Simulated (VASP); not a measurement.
# ZnSb2C (P1) in VASP: single point with r2SCAN

Aim: the single point of ZnSb2C with r2SCAN.

Everything below comes from runs of VASP 6.6.1. Logs are shortened: lines on timing, memory, paths and dates and some standing lists are left out, and cuts for length are marked.

### Step 1. The cell of the first run

The typed cell holds 16 atoms: a = 7.655 Å, b = 7.655 Å, c = 5.971 Å, α = 90.00°, β = 90.00°, γ = 90.00°.

### Step 2. Single point, r2SCAN

The input, POSCAR:

```
ZnSb2C
1.0
    7.6547581630      0.0000000000      0.0000000000
    0.0000000000      7.6547581630      0.0000000000
    0.0000000000      0.0000000000      5.9708967051
Zn Sb C
4 8 4
Direct
    0.0721734101      0.0003778042      0.0024525629
   -0.0350263188      0.5052160914     -0.0225894043
    0.4920785111     -0.0006827126      0.0187030534
    0.5183744431      0.4860665642      0.0001649668
   -0.0054649669      0.2532372622      0.2651615123
    0.2590422790     -0.0023032733      0.6645243078
   -0.0158888103      0.7534850713      0.2797102483
    0.2421631044      0.5141809730      0.7169295018
    0.5020950261      0.2745572042      0.2914115058
    0.7685755545     -0.0087157554      0.7623655583
    0.5033547655      0.7400802062      0.3008342111
    0.7500814366      0.4884083756      0.7203979925
    0.2338686555      0.2753189526      0.4847327199
    0.2348390324      0.7291488354      0.4586786768
    0.7541664775      0.2213218189      0.5228104176
    0.7613009942      0.7586694284      0.5220301328
```

The input, INCAR.step1:

```
SYSTEM = ZnSb2C
PREC = Accurate ; ENCUT = 520
ISMEAR = -1 ; SIGMA = 0.19
LREAL = Auto ; LASPH = .True.
NELM = 100 ; NBANDS = 66
GGA = PE ; ALGO = Normal
EDIFF = 1E-4 ; LWAVE = .True.
LCHARG = .False.
```

The input, INCAR.step2:

```
SYSTEM = ZnSb2C
PREC = Accurate ; ENCUT = 520
EDIFF = 1E-6 ; ISMEAR = -1
SIGMA = 0.19 ; LREAL = Auto
LASPH = .True. ; NELM = 100
ALGO = Normal ; ISIF = 2
LWAVE = .False. ; LCHARG = .False.
METAGGA = R2SCAN ; LMIXTAU = .True.
NBANDS = 66 ; ISTART = 1
```

The input, KPOINTS:

```
regular mesh
0
Gamma
  2 2 2
  0 0 0
```

Potentials or basis: VASP PAW PBE potentials, release 64 (Zn, Sb, C).

Started as:

```console
$ cat potpaw_PBE.64/Zn/POTCAR potpaw_PBE.64/Sb/POTCAR potpaw_PBE.64/C/POTCAR > POTCAR
$ cp INCAR.step1 INCAR
$ mpirun -np 1 vasp_std > vasp.out
$ cp INCAR.step2 INCAR
$ mpirun -np 1 vasp_std > vasp.out
```

OUTCAR:

```text
SYSTEM = ZnSb2C
   PREC = Accurate
   ENCUT = 520
   EDIFF = 1E-6
   ISMEAR = -1
   LREAL = Auto
   LASPH = .True.
   NELM = 100
   ISIF = 2
   METAGGA = R2SCAN
   ISTART = 1

 ion  position               nearest neighbor table
   1  0.072  0.000  0.002-   6 2.47   5 2.56   7 2.60  10 2.73
   2  0.965  0.505  0.977-  12 2.25   5 2.59   7 2.63   8 2.63
   3  0.492  0.999  0.019-  11 2.60  10 2.61   9 2.66   6 2.77
   4  0.518  0.486  0.000-   9 2.38  12 2.44  11 2.65   8 2.72
   5  0.995  0.253  0.265-  13 2.26  15 2.41   1 2.56   2 2.59   6 3.69  12 3.76   9 3.78
   6  0.259  0.998  0.665-  13 2.39  14 2.40   1 2.47   3 2.77  11 3.48   9 3.59   7 3.63   5 3.69
                             8 3.72
   7  0.984  0.753  0.280-  14 2.20  16 2.24   1 2.60   2 2.63   6 3.63  11 3.68   8 3.75  12 3.77

   8  0.242  0.514  0.717-  14 2.26  13 2.30   2 2.63   4 2.72  11 3.63   9 3.71   6 3.72   7 3.75
                            12 3.77
   9  0.502  0.275  0.291-  13 2.36   4 2.38  15 2.41   3 2.66  11 3.56  12 3.58   6 3.59   8 3.71
                             5 3.78
  10  0.769  0.991  0.762-  15 2.27  16 2.29   3 2.61   1 2.73
  11  0.503  0.740  0.301-  14 2.26  16 2.38   3 2.60   4 2.65   6 3.48   9 3.56   8 3.63  12 3.68
                             7 3.68
  12  0.750  0.488  0.720-   2 2.25  15 2.36  16 2.39   4 2.44   9 3.58  11 3.68   5 3.76   8 3.77
                             7 3.77
  13  0.234  0.275  0.485-   5 2.26   8 2.30   9 2.36   6 2.39
  14  0.235  0.729  0.459-   7 2.20   8 2.26  11 2.26   6 2.40
  15  0.754  0.221  0.523-  10 2.27  12 2.36   9 2.41   5 2.41
  16  0.761  0.759  0.522-   7 2.24  10 2.29  11 2.38  12 2.39

  LATTYP: Found a simple tetragonal cell.
 ALAT       =     7.6547581630
 C/A-ratio  =     0.7800242121

  Lattice vectors:

 A1 = (   7.6547581630,   0.0000000000,   0.0000000000)
 A2 = (   0.0000000000,   7.6547581630,   0.0000000000)
 A3 = (   0.0000000000,   0.0000000000,   5.9708967051)

Analysis of symmetry for initial positions (statically):
=====================================================================
 Subroutine PRICEL returns:
 Original cell was already a primitive cell.

 Routine SETGRP: Setting up the symmetry group for a
 simple tetragonal supercell.

 Subroutine GETGRP returns: Found  1 space group operations
 (whereof  1 operations were pure point group operations)
 out of a pool of 16 trial point group operations.

The static configuration has the point symmetry C_1 .

Analysis of symmetry for dynamics (positions and initial velocities):
[... 128 lines left out ...]
   ISIF   =      2    stress and relaxation
   ISYM   =      2    0-nonsym 1-usesym 2-fastsym
   POTIM  = 0.5000    time-step for ionic-motion
   TEBEG  =    0.0;   TEEND  =   0.0 temperature during run
   PSTRESS=    0.0 pullay stress
   NELECT =     104.0000    total number of electrons
   NUPDOWN=      -1.0000    fix difference up-down
   EMIN   =  10.00;   EMAX   =-10.00  energy-range for DOS
   EFERMI =   0.00;   METHOD = LEGACY
   ISMEAR =    -1;   SIGMA  =   0.19  broadening in eV -4-tet -1-fermi 0-gaus
   EFERMI_NEDOS =   21; number of points for ismear=-14 and -15
   IALGO  =     38    algorithm
   IMIX   =      4    mixing-type and parameters
     AMIX     =   0.40;   BMIX     =  1.00
     AMIX_MAG =   1.60;   BMIX_MAG =  1.00
  volume/ion in A,a.u.               =      21.87       147.56
  Fermi-wavevector in a.u.,A,eV,Ry     =   1.092576  2.064670 16.241587  1.193723
  Thomas-Fermi vector in A             =   2.228845
   LORBIT       =      0    0 simple, 1 ext, 2 COOP (PROOUT), +10 PAW based schemes
   METAGGA = R2SCAN    functional components
   LHFCALC =     F    Hartree Fock is set to
   AEXX    =    0.0000 exact exchange contribution
   IVDW    =     0    specifies the selected vdW correction
   LEPSILON=     F    determine dielectric tensor
   LRPA    =     F    only Hartree local field effects (RPA)
 non-spin polarized calculation
  energy-cutoff  :      520.00
  volume of cell :      349.87
 maximum number of plane-waves:      9444
 NGX is ok and might be reduce to    60
   NGX = 29   NGY = 29   NGZ = 23

 number of electron     104.0000009 magnetization

 Free energy of the ion-electron system (eV)
  ---------------------------------------------------
  ext. energy  EPLUGINS =         0.00000000
  ---------------------------------------------------
  free energy    TOTEN  =      -268.26686045 eV

  energy without entropy =     -267.56907617  energy(sigma->0) =     -267.91796831

 E-fermi :   6.0634     XC(G=0): -10.3449

 val. band max:        6.0601639606   @ k =   0.5000   0.0000   0.5000
 cond. band min:       6.1867343780   @ k =   0.0000   0.0000   0.0000
 fundamental gap:      0.1265704174
 Fermi energy:         6.0634410802

 k-point     1 :       0.0000    0.0000    0.0000
  band No.  band energies     occupation
      1      -8.5774      2.00000
      2      -7.2946      2.00000
      3      -7.2343      2.00000
      4      -5.8304      2.00000
      5      -5.3159      2.00000
      6      -5.1187      2.00000
[... 525 lines left out ...]
     63       9.1274      0.00000
     64       9.4011      0.00000
 [bands above 64 left out]

------------------------ aborting loop because EDIFF is reached ----------------------------------------

  FORCE on cell =-STRESS in cart. coord.  units (eV):
  Direction    XX          YY          ZZ          XY          YZ          ZX
  --------------------------------------------------------------------------------------
  -------------------------------------------------------------------------------------
  Total        1.9690423     -1.6213512      1.5228818      0.4893791     -2.2770735      1.3498303
  in kB        9.0170217     -7.4248071      6.9738769      2.2410601    -10.4276183      6.1814056
  external PRESSURE =       2.8553638 kB  Pullay stress =       0.0000000 kB

 VOLUME and BASIS-vectors are now :
 -----------------------------------------------------------------------------
  energy-cutoff  :      520.00
  volume of cell :      349.87
      direct lattice vectors                 reciprocal lattice vectors
     7.654758163  0.000000000  0.000000000     0.130637700  0.000000000  0.000000000
     0.000000000  7.654758163  0.000000000     0.000000000  0.130637700  0.000000000
     0.000000000  0.000000000  5.970896705     0.000000000  0.000000000  0.167479032

 POSITION                                       TOTAL-FORCE (eV/Angst)
 -----------------------------------------------------------------------------------
      0.55247      0.00289      0.01464        -0.623594     -0.064747      0.300637
      7.38664      3.86731      5.83602         2.488012      0.325868      2.428444
      3.76674      7.64953      0.11167        -0.291025      0.112283     -0.171399
      3.96803      3.72072      0.00098        -0.887742      1.277400     -0.835234
      7.61293      1.93847      1.58325        -0.041121      0.153451      1.082677
      1.98291      7.63713      3.96781         0.839802      0.181877     -0.647998
[... 8 lines left out ...]
      5.77296      1.69416      3.12165         0.139099      0.917335     -0.724060
      5.82757      5.80743      3.11699        -0.423418     -0.377874     -0.058468
 -----------------------------------------------------------------------------------
    total drift:                                0.004210      0.001303     -0.006250

  FREE ENERGIE OF THE ION-ELECTRON SYSTEM (eV)
  ---------------------------------------------------
  free  energy   TOTEN  =      -268.2668604511 eV

  energy  without entropy=     -267.5690761677  energy(sigma->0) =     -267.91796831
```

OUTCAR.step1:

```text
SYSTEM = ZnSb2C
   PREC = Accurate
   ENCUT = 520
   ISMEAR = -1
   LREAL = Auto
   LASPH = .True.
[... 793 lines left out ...]
      1.98291      7.63713      3.96781         0.828819      0.174713     -0.873381
[... 8 lines left out ...]
      5.77296      1.69416      3.12165         0.134444      0.855751     -0.681130
      5.82757      5.80743      3.11699        -0.409040     -0.362188     -0.038965
 -----------------------------------------------------------------------------------
    total drift:                               -0.004326     -0.001013     -0.003359

  FREE ENERGIE OF THE ION-ELECTRON SYSTEM (eV)
  ---------------------------------------------------
  free  energy   TOTEN  =       -61.6103588551 eV

  energy  without entropy=      -60.8683701273  energy(sigma->0) =      -61.23936449
```

Run time: 13 min. Hardware: 1 thread of AMD EPYC 9R45 (Zen 5), shared host; peak memory 0.49 GiB.

What came out:

| Property | Result |
| --- | --- |
| Free energy | -268.2669 eV |
| Pressure | 0.3 GPa |
| Largest force | 3.842 eV/Å |
| Band gap on the k mesh | zero (bands 52 and 53 overlap by 0.36 eV) |

Forces on the atoms (eV/Å):
```
Zn  -0.624 -0.065  0.301
Zn   2.488  0.326  2.428
Zn  -0.291  0.112 -0.171
Zn  -0.888  1.277 -0.835
Sb  -0.041  0.153  1.083
Sb   0.840  0.182 -0.648
Sb   0.014 -0.370 -0.011
Sb  -0.033 -0.272 -0.533
Sb  -0.392 -2.035  1.777
Sb   0.063  0.014 -0.902
Sb   0.041  0.362  0.090
Sb  -1.600 -0.195 -3.488
C    0.412 -0.109  0.308
C    0.296  0.079  1.384
C    0.139  0.917 -0.724
C   -0.423 -0.378 -0.058
```

Levels at points of the mesh, in eV from the Fermi level:
```tsv
k point	band 49	band 50	band 51	band 52	band 53	band 54	band 55	band 56
(0.00, 0.00, 0.00)	-1.22	-0.18	-0.09	0.12	0.18	0.39	0.50	0.70
(0.50, 0.00, 0.00)	-2.10	-1.88	-0.43	-0.32	0.40	0.53	0.84	1.17
(0.00, 0.50, 0.00)	-2.10	-1.83	-0.50	-0.30	0.41	0.58	0.73	1.02
(0.50, 0.50, 0.00)	-1.86	-1.66	-1.61	-1.38	0.40	0.60	0.74	0.90
(0.00, 0.00, 0.50)	-1.23	-1.17	-0.42	-0.39	-0.23	0.20	0.39	0.53
(0.50, 0.00, 0.50)	-2.12	-2.04	-0.21	0.00	0.19	0.29	0.49	0.90
(0.00, 0.50, 0.50)	-2.12	-1.90	-0.18	-0.08	0.15	0.19	0.69	0.72
(0.50, 0.50, 0.50)	-1.51	-1.41	-1.30	-1.07	0.80	0.82	1.03	1.14
```

Caveat: the k points lie up to 0.53 Å⁻¹ apart; the atoms stand as in a frame of molecular dynamics; semilocal functionals underestimate gaps, and a narrow one can read as zero; the PAW data sets were made with another functional, which shifts forces and pressure a little; spin-orbit coupling is left out, which moves the levels of the heavy elements.

The gap in the log of VASP goes by the Fermi energy; the results here count the filled bands.